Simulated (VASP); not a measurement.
# Ga4Sb3As (I-42m) in VASP: single point with r2SCAN

Aim: the single point of Ga4Sb3As with r2SCAN.

All numbers are computed with VASP 6.6.1; they aren't measurements. Logs are shortened: lines on timing, memory, paths and dates and some standing lists are left out, and cuts for length are marked.

### Step 1. The cell of the first run

The structure is tetragonal, space group I-42m (No. 121). The conventional cell has a = 6.019 Å, b = 6.019 Å, c = 12.019 Å, α = 90.00°, β = 90.00°, γ = 90.00°. Within 3.3 Å of As (site symmetry -42m) lie 4 Ga at 2.49 Å. Within 3.3 Å of Ga (site symmetry m) lie 1 As at 2.49 Å and 3 Sb at 2.64 to 2.67 Å. Sb (site symmetry -4) has 4 Ga at 2.64 Å within 3.5 Å. Sb (site symmetry -42m) has 4 Ga at 2.67 Å within 3.5 Å.

### Step 2. Single point, r2SCAN

File POSCAR:

```
Ga4Sb3As
1.0
   -3.0093537611      3.0093537611      6.0095316399
    3.0093537611     -3.0093537611      6.0095316399
    3.0093537611      3.0093537611     -6.0095316399
As Ga Sb
1 4 3
Direct
    0.0000000000      0.0000000000      0.0000000000
    0.6421180610      0.6421180610      0.5254818845
    0.8833638235      0.3578819390      0.0000000000
    0.1166361765      0.1166361765      0.4745181155
    0.3578819390      0.8833638235      0.0000000000
    0.2500000000      0.7500000000      0.5000000000
    0.5000000000      0.5000000000      0.0000000000
    0.7500000000      0.2500000000      0.5000000000
```

File INCAR.step1:

```
  PREC = Accurate
  ENCUT = 520
  ISMEAR = -1
  SIGMA = 0.02
  LREAL = F
  LASPH = T
  NELM = 60
  NBANDS = 46
  GGA = PE
  ALGO = Normal
  EDIFF = 1E-4
  LWAVE = T
  LCHARG = F
```

File INCAR.step2:

```
  PREC = Accurate
  ENCUT = 520
  EDIFF = 1E-6
  ISMEAR = -1
  SIGMA = 0.02
  LREAL = F
  LASPH = T
  NELM = 60
  ALGO = Normal
  ISIF = 2
  LWAVE = F
  LCHARG = F
  METAGGA = R2SCAN
  LMIXTAU = T
  NBANDS = 46
  ISTART = 1
```

File KPOINTS:

```
regular mesh
0
Gamma
  6 6 6
```

Potentials or basis: VASP PAW PBE potentials, release 64 (As, Ga_d, Sb).

On the command line:

```
$ cat potpaw_PBE.64/As/POTCAR potpaw_PBE.64/Ga_d/POTCAR potpaw_PBE.64/Sb/POTCAR > POTCAR
$ cp INCAR.step1 INCAR
$ mpirun -np 1 vasp_std > vasp.out
$ cp INCAR.step2 INCAR
$ mpirun -np 1 vasp_std > vasp.out
```

OUTCAR:

```text
PREC = Accurate
   ENCUT = 520
   EDIFF = 1E-6
   ISMEAR = -1
   LREAL = F
   LASPH = T
   NELM = 60
   ISIF = 2
   METAGGA = R2SCAN
   ISTART = 1

 ion  position               nearest neighbor table
   1  0.000  0.000  0.000-   4 2.49   3 2.49   2 2.49   5 2.49
   2  0.642  0.642  0.525-   1 2.49   6 2.64   8 2.64   7 2.67
   3  0.883  0.358  0.000-   1 2.49   6 2.64   8 2.64   7 2.67
   4  0.117  0.117  0.475-   1 2.49   6 2.64   8 2.64   7 2.67
   5  0.358  0.883  0.000-   1 2.49   8 2.64   6 2.64   7 2.67
   6  0.250  0.750  0.500-   2 2.64   5 2.64   3 2.64   4 2.64
   7  0.500  0.500  0.000-   3 2.67   5 2.67   4 2.67   2 2.67
   8  0.750  0.250  0.500-   2 2.64   3 2.64   5 2.64   4 2.64

  LATTYP: Found a body centered tetragonal cell.
 ALAT       =     6.0187075222
 C/A-ratio  =     1.9969508795

  Lattice vectors:

 A1 = (  -3.0093537611,   3.0093537611,   6.0095316399)
 A2 = (   3.0093537611,  -3.0093537611,   6.0095316399)
 A3 = (   3.0093537611,   3.0093537611,  -6.0095316399)

Analysis of symmetry for initial positions (statically):
=====================================================================
 Subroutine PRICEL returns:
 Original cell was already a primitive cell.

 Routine SETGRP: Setting up the symmetry group for a
 body centered tetragonal supercell.

 Subroutine GETGRP returns: Found  8 space group operations
 (whereof  8 operations were pure point group operations)
 out of a pool of 16 trial point group operations.

The static configuration has the point symmetry D_2d.

Analysis of symmetry for dynamics (positions and initial velocities):
=====================================================================
 Subroutine PRICEL returns:
 Original cell was already a primitive cell.

 Routine SETGRP: Setting up the symmetry group for a
 body centered tetragonal supercell.

 Subroutine GETGRP returns: Found  8 space group operations
 (whereof  8 operations were pure point group operations)
 out of a pool of 16 trial point group operations.

The dynamic configuration has the point symmetry D_2d.

 Subroutine INISYM returns: Found  8 space group operations
 (whereof  8 operations are pure point group operations),
 and found     1 'primitive' translations

----------------------------------------------------------------------------------------

[... 107 lines left out ...]
   NSW    =      0    number of steps for IOM
   IBRION =     -1    ionic relax: 0-MD 1-quasi-New 2-CG
   NFREE  =      0    steps in history (QN), initial steepest desc. (CG)
   ISIF   =      2    stress and relaxation
   ISYM   =      2    0-nonsym 1-usesym 2-fastsym
   POTIM  = 0.5000    time-step for ionic-motion
   TEBEG  =    0.0;   TEEND  =   0.0 temperature during run
   PSTRESS=    0.0 pullay stress
   NELECT =      72.0000    total number of electrons
   NUPDOWN=      -1.0000    fix difference up-down
   EMIN   =  10.00;   EMAX   =-10.00  energy-range for DOS
   EFERMI =   0.00;   METHOD = LEGACY
   ISMEAR =    -1;   SIGMA  =   0.02  broadening in eV -4-tet -1-fermi 0-gaus
   EFERMI_NEDOS =   21; number of points for ismear=-14 and -15
   IALGO  =     38    algorithm
   IMIX   =      4    mixing-type and parameters
     AMIX     =   0.40;   BMIX     =  1.00
     AMIX_MAG =   1.60;   BMIX_MAG =  1.00
  volume/ion in A,a.u.               =      27.21       183.63
  Fermi-wavevector in a.u.,A,eV,Ry     =   1.132148  2.139450 17.439399  1.281760
  Thomas-Fermi vector in A             =   2.268849
   LORBIT       =      0    0 simple, 1 ext, 2 COOP (PROOUT), +10 PAW based schemes
   METAGGA = R2SCAN    functional components
   LHFCALC =     F    Hartree Fock is set to
   AEXX    =    0.0000 exact exchange contribution
   IVDW    =     0    specifies the selected vdW correction
   LEPSILON=     F    determine dielectric tensor
   LRPA    =     F    only Hartree local field effects (RPA)
 non-spin polarized calculation
  energy-cutoff  :      520.00
  volume of cell :      217.69
 maximum number of plane-waves:      5884
   NGX = 27   NGY = 27   NGZ = 27

 number of electron      72.0000019 magnetization

 Free energy of the ion-electron system (eV)
  ---------------------------------------------------
  ext. energy  EPLUGINS =         0.00000000
  ---------------------------------------------------
  free energy    TOTEN  =      -139.74604416 eV

  energy without entropy =     -139.74604394  energy(sigma->0) =     -139.74604405

 E-fermi :   4.6540     XC(G=0):  -9.8244

 val. band max:        4.4354477202   @ k =   0.0000   0.0000   0.0000
 cond. band min:       4.8514832712   @ k =   0.0000   0.0000   0.0000
 fundamental gap:      0.4160355510
 Fermi energy:         4.6540126067

 k-point     1 :       0.0000    0.0000    0.0000
  band No.  band energies     occupation
      1     -11.0929      2.00000
      2     -11.0457      2.00000
      3     -11.0436      2.00000
      4     -11.0020      2.00000
      5     -11.0020      2.00000
      6     -11.0015      2.00000
[... 1165 lines left out ...]
     45       8.4037      0.00000
     46       9.1386      0.00000

 [... further k-points ...]

------------------------ aborting loop because EDIFF is reached ----------------------------------------

  FORCE on cell =-STRESS in cart. coord.  units (eV):
  Direction    XX          YY          ZZ          XY          YZ          ZX
  --------------------------------------------------------------------------------------
  -------------------------------------------------------------------------------------
  Total        0.1380953      0.1380953      0.1506943      0.0000000      0.0000000      0.0000000
  in kB        1.0163480      1.0163480      1.1090731      0.0000000      0.0000000      0.0000000
  external PRESSURE =       1.0472564 kB  Pullay stress =       0.0000000 kB

 VOLUME and BASIS-vectors are now :
 -----------------------------------------------------------------------------
  energy-cutoff  :      520.00
  volume of cell :      217.69
      direct lattice vectors                 reciprocal lattice vectors
    -3.009353761  3.009353761  6.009531640     0.000000000  0.166148628  0.083201159
     3.009353761 -3.009353761  6.009531640     0.166148628  0.000000000  0.083201159
     3.009353761  3.009353761 -6.009531640     0.166148628  0.166148628  0.000000000

 POSITION                                       TOTAL-FORCE (eV/Angst)
 -----------------------------------------------------------------------------------
      0.00000      0.00000      0.00000        -0.000000      0.000000     -0.000000
      1.58136      1.58136      4.55976         0.002593      0.002593      0.002884
     -1.58136      1.58136      7.45931        -0.002593      0.002593     -0.002884
      1.42799      1.42799     -1.44977        -0.002593     -0.002593      0.002884
      1.58136     -1.58136      7.45931         0.002593     -0.002593     -0.002884
      3.00935      0.00000      3.00477        -0.000000      0.000000     -0.000000
      0.00000      0.00000      6.00953        -0.000000      0.000000     -0.000000
      0.00000      3.00935      3.00477        -0.000000      0.000000     -0.000000
 -----------------------------------------------------------------------------------
    total drift:                               -0.000753     -0.000753     -0.000580

  FREE ENERGIE OF THE ION-ELECTRON SYSTEM (eV)
  ---------------------------------------------------
  free  energy   TOTEN  =      -139.7460441617 eV

  energy  without entropy=     -139.7460439430  energy(sigma->0) =     -139.74604405
```

Run time: 13 min. Hardware: 1 thread of Intel Xeon 6975P-C (Granite Rapids), shared host; peak memory 0.63 GiB.

What came out:

```
Free energy            : -139.7460 eV
Pressure               : 0.1 GPa
Largest force          : 0.005 eV/Å
Band gap on the k mesh : 0.42 eV, direct
```

Forces on the atoms (eV/Å):
```
As   0.000  0.000  0.000
Ga   0.003  0.003  0.003
Ga  -0.003  0.003 -0.003
Ga  -0.003 -0.003  0.003
Ga   0.003 -0.003 -0.003
Sb   0.000  0.000  0.000
Sb   0.000  0.000  0.000
Sb   0.000  0.000  0.000
```

Caveat: the PAW data sets were made with another functional, which shifts forces and pressure a little; spin-orbit coupling is left out, which moves the levels of the heavy elements. r2SCAN opens gaps a little over a GGA but as a rule still falls short of measured ones.
